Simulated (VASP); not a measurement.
**CdPt: single point with LDA**

The system is CdPt.

```
Cd Pt
1.0
     0.00000    2.98546    3.84605
     2.98546    0.00000    3.84605
     2.98546    2.98546    0.00000
Cd Pt
2 2
Direct
  0.00000 0.00000 0.00000
  0.50000 0.50000 0.50000
  0.25000 0.25000 0.25000
  0.75000 0.75000 0.75000
```

- Program: VASP 6.6.1
- Task: single point
- Functional: LDA
- Potentials or basis: VASP PAW LDA potentials, release 64 (Cd, Pt)
- Cutoff: 500 eV
- k mesh: 7 × 7 × 7
- Occupations: fermi-dirac, width 0.0816 eV
- Spin: no spin polarisation
- Dipole correction: no
- Further INCAR settings: ALGO = Normal; EDIFF = 1e-06; NBANDS = 30

The pressure is -7.8 GPa. The band gap on the k mesh is zero (bands 22 and 23 overlap by 4.12 eV).

Stress tensor (GPa, compression positive):
```
-8.13  0.00  0.00
 0.00 -8.13  0.00
 0.00  0.00 -7.13
```

Levels at points of the mesh, in eV from the Fermi level:
| k point | band 19 | band 20 | band 21 | band 22 | band 23 | band 24 | band 25 | band 26 |
| --- | --- | --- | --- | --- | --- | --- | --- | --- |
| (0.00, 0.00, 0.00) | -1.30 | -0.80 | 0.09 | 1.83 | 3.75 | 5.25 | 5.25 | 5.33 |

Run time: 67 s on 1 thread of Intel Xeon 8481C, with other jobs on the host, peak memory 0.21 GiB.

Caveat: the cell stands under tension; spin-orbit coupling is left out, which moves the levels of the heavy elements.
